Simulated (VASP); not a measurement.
# InAs (R3m) in VASP: notebook

InAs is run at these levels: PBEsol; tasks: single point.

Program: VASP 6.6.1. These are calculated values, not measurements. Logs are shortened: lines on timing, memory, paths and dates and some standing lists are left out, and cuts for length are marked.

## Step 1: The cell of the first run

The structure is trigonal, space group R3m (No. 160). Conventional cell: a = 4.283 Å, b = 4.283 Å, c = 10.755 Å, α = 90.00°, β = 90.00°, γ = 120.00°. In (site symmetry 3m) has 4 As at 2.64 to 2.66 Å within 3.5 Å. As (site symmetry 3m) has 4 In at 2.64 to 2.66 Å within 3.5 Å.

## Step 2: Single point, PBEsol (strained cell)

INCAR reads:

```
PREC = Accurate ; ENCUT = 500
EDIFF = 1E-6 ; ISMEAR = 0
SIGMA = 0.1 ; LREAL = False
LASPH = True ; NELM = 120
ALGO = Normal ; ISIF = 2
LWAVE = False ; LCHARG = True
GGA = PS ; LELF = True
LVHAR = True ; NBANDS = 16
GGA_COMPAT = False
```

KPOINTS reads:

```
Automatic mesh
0
Gamma
  12 12 12
```

POSCAR reads:

```
InAs
1.0
    0.0507281319      3.0791976040      3.0791976040
    3.0791976040      0.0507281319      3.0791976040
    3.0791976040      3.0791976040      0.0507281319
In As
1 1
Direct
    0.0013146121      0.0013146121      0.0013146121
    0.2486853879      0.2486853879      0.2486853879
```

Potentials or basis: VASP PAW PBE potentials, release 64 (In_d, As).

Run with:

```sh
> cat potpaw_PBE.64/In_d/POTCAR potpaw_PBE.64/As/POTCAR > POTCAR
> mpirun -np 1 vasp_std > vasp.out
```

OUTCAR:

```text
PREC = Accurate
   ENCUT = 500
   EDIFF = 1E-6
   ISMEAR = 0
   LREAL = False
   LASPH = True
   NELM = 120
   ISIF = 2
   GGA = PS

 ion  position               nearest neighbor table
   1  0.001  0.001  0.001-   2 2.64   2 2.64   2 2.64   2 2.66
   2  0.249  0.249  0.249-   1 2.64   1 2.64   1 2.64   1 2.66

  LATTYP: Found a trigonal (rhomboedric) cell.
 ALAT       =     4.3549384740
 COS(alpha) =     0.5164043865

  Lattice vectors:

 A1 = (   0.0507281319,   3.0791976040,   3.0791976040)
 A2 = (   3.0791976040,   0.0507281319,   3.0791976040)
 A3 = (   3.0791976040,   3.0791976040,   0.0507281319)

Analysis of symmetry for initial positions (statically):
=====================================================================
 Subroutine PRICEL returns:
 Original cell was already a primitive cell.

 Routine SETGRP: Setting up the symmetry group for a
 trigonal (rhombohedral) supercell.

 Subroutine GETGRP returns: Found  6 space group operations
 (whereof  6 operations were pure point group operations)
 out of a pool of 12 trial point group operations.

The static configuration has the point symmetry C_3v.

Analysis of symmetry for dynamics (positions and initial velocities):
=====================================================================
 Subroutine PRICEL returns:
 Original cell was already a primitive cell.

 Routine SETGRP: Setting up the symmetry group for a
 trigonal (rhombohedral) supercell.

 Subroutine GETGRP returns: Found  6 space group operations
 (whereof  6 operations were pure point group operations)
 out of a pool of 12 trial point group operations.

The dynamic configuration has the point symmetry C_3v.

 Subroutine INISYM returns: Found  6 space group operations
 (whereof  6 operations are pure point group operations),
 and found     1 'primitive' translations

----------------------------------------------------------------------------------------

                                     Primitive cell

  volume of cell :      56.9478

  direct lattice vectors                    reciprocal lattice vectors
     0.050728132  3.079197604  3.079197604    -0.166448753  0.163751042  0.163751042
     3.079197604  0.050728132  3.079197604     0.163751042 -0.166448753  0.163751042
     3.079197604  3.079197604  0.050728132     0.163751042  0.163751042 -0.166448753

  length of vectors
[... 72 lines left out ...]
 SYSTEM =  unknown system
   PREC   = accura    normal or accurate (medium, high low for compatibility)
   ISTART =      0    job   : 0-new  1-cont  2-samecut
   ICHARG =      2    charge: 1-file 2-atom 10-const
   ISPIN  =      1    spin polarized calculation?
   LNONCOLLINEAR =      F non collinear calculations
   LSORBIT =      F    spin-orbit coupling
   LASPH  =      T    aspherical Exc in radial PAW
   ENCUT  =  500.0 eV  36.75 Ry    6.06 a.u.   7.94  7.94  7.94*2*pi/ulx,y,z
   NELM   =    120;   NELMIN=  2; NELMDL= -5     # of ELM steps
   EDIFF  = 0.1E-05   stopping-criterion for ELM
   LREAL  =      F    real-space projection
[... 7 lines left out ...]
   TEBEG  =    0.0;   TEEND  =   0.0 temperature during run
   PSTRESS=    0.0 pullay stress
   NELECT =      18.0000    total number of electrons
   NUPDOWN=      -1.0000    fix difference up-down
   EMIN   =  10.00;   EMAX   =-10.00  energy-range for DOS
   EFERMI =   0.00;   METHOD = LEGACY
   ISMEAR =     0;   SIGMA  =   0.10  broadening in eV -4-tet -1-fermi 0-gaus
   EFERMI_NEDOS =   21; number of points for ismear=-14 and -15
   IALGO  =     38    algorithm
   IMIX   =      4    mixing-type and parameters
     AMIX     =   0.40;   BMIX     =  1.00
     AMIX_MAG =   1.60;   BMIX_MAG =  1.00
  volume/ion in A,a.u.               =      28.47       192.15
  Fermi-wavevector in a.u.,A,eV,Ry     =   1.115167  2.107361 16.920185  1.243599
  Thomas-Fermi vector in A             =   2.251770
   LORBIT       =      0    0 simple, 1 ext, 2 COOP (PROOUT), +10 PAW based schemes
   GGA     = PS    functional components
   LHFCALC =     F    Hartree Fock is set to
   AEXX    =    0.0000 exact exchange contribution
   IVDW    =     0    specifies the selected vdW correction
   LEPSILON=     F    determine dielectric tensor
   LRPA    =     F    only Hartree local field effects (RPA)
 non-spin polarized calculation
 Gauss-broadening in eV      SIGMA  =   0.10
  energy-cutoff  :      500.00
  volume of cell :       56.95
 maximum number of plane-waves:      1466
   NGX = 15   NGY = 15   NGZ = 15

 number of electron      17.9999995 magnetization

 Free energy of the ion-electron system (eV)
  ---------------------------------------------------
  ext. energy  EPLUGINS =         0.00000000
  ---------------------------------------------------
  free energy    TOTEN  =        -8.48490032 eV

  energy without entropy =       -8.48476036  energy(sigma->0) =       -8.48483034

 E-fermi :   4.1752     XC(G=0):  -9.1560

 val. band max:        4.1321704073   @ k =   0.0000   0.0000   0.0000
 cond. band min:       4.7568396029   @ k =   0.0833   0.0000   0.0000
 fundamental gap:      0.6246691956
 Fermi energy:         4.1751717237

 k-point     1 :       0.0000    0.0000    0.0000
  band No.  band energies     occupation
      1     -10.1968      2.00000
      2     -10.1968      2.00000
      3     -10.1955      2.00000
      4     -10.0806      2.00000
      5     -10.0806      2.00000
      6      -7.6237      2.00000
[... 433 lines left out ...]
      3     -10.1548      2.00000
      4     -10.0790      2.00000
      5     -10.0751      2.00000
      6      -6.0625      2.00000
[... 8 lines left out ...]
     15      13.5311      0.00000
     16      14.0887      0.00000

 [... further k-points ...]

------------------------ aborting loop because EDIFF is reached ----------------------------------------

  FORCE on cell =-STRESS in cart. coord.  units (eV):
  Direction    XX          YY          ZZ          XY          YZ          ZX
  --------------------------------------------------------------------------------------
  -------------------------------------------------------------------------------------
  Total       -0.1644520     -0.1644520     -0.1644520     -0.2120057     -0.2120057     -0.2120057
  in kB       -4.6267178     -4.6267178     -4.6267178     -5.9646001     -5.9646001     -5.9646001
  external PRESSURE =      -4.6267178 kB  Pullay stress =       0.0000000 kB

 VOLUME and BASIS-vectors are now :
 -----------------------------------------------------------------------------
  energy-cutoff  :      500.00
  volume of cell :       56.95
      direct lattice vectors                 reciprocal lattice vectors
     0.050728132  3.079197604  3.079197604    -0.166448753  0.163751042  0.163751042
     3.079197604  0.050728132  3.079197604     0.163751042 -0.166448753  0.163751042
     3.079197604  3.079197604  0.050728132     0.163751042  0.163751042 -0.166448753

 POSITION                                       TOTAL-FORCE (eV/Angst)
 -----------------------------------------------------------------------------------
      0.00816      0.00816      0.00816        -0.000455     -0.000455     -0.000455
      1.54412      1.54412      1.54412         0.000455      0.000455      0.000455
 -----------------------------------------------------------------------------------
    total drift:                                0.000091      0.000091      0.000091

  FREE ENERGIE OF THE ION-ELECTRON SYSTEM (eV)
  ---------------------------------------------------
  free  energy   TOTEN  =        -8.4849003226 eV

  energy  without entropy=       -8.4847603617  energy(sigma->0) =       -8.48483034
```

stdout:

```text
POSCAR found type information on POSCAR InAs
 POSCAR found :  2 types and       2 ions
 scaLAPACK will be used
 -----------------------------------------------------------------------------
|                                                                             |
|                                                                             |
|     You enforced a specific xc type in the INCAR file but a different       |
|     I HOPE YOU KNOW WHAT YOU ARE DOING!                                     |
|                                                                             |
 -----------------------------------------------------------------------------

 LDA part: xc-table for (Slater+PW92), standard interpolation
 POSCAR, INCAR and KPOINTS ok, starting setup
 FFT: planning ... GRIDC
 FFT: planning ... GRID_SOFT
 FFT: planning ... GRID
 WAVECAR not read
 entering main loop
```

It took 2.3 min on 1 thread of Intel Xeon Platinum 8259CL at 2.50GHz (Skylake/Cascade Lake), shared host; peak memory 0.3 GiB.

Results:

| Quantity | Value |
| --- | --- |
| Free energy | -8.4849 eV |
| Pressure | -0.5 GPa |
| Band gap on the k mesh | zero (filled and empty bands touch) |

Caveat: the cell differs from its parent crystal (strained cell); semilocal functionals underestimate gaps, so a narrow gap can read as zero; the PAW data sets were made with another functional, which shifts forces and pressure a little; spin-orbit coupling is left out, which moves the levels of the heavy elements.

[end of part 1 of 2]
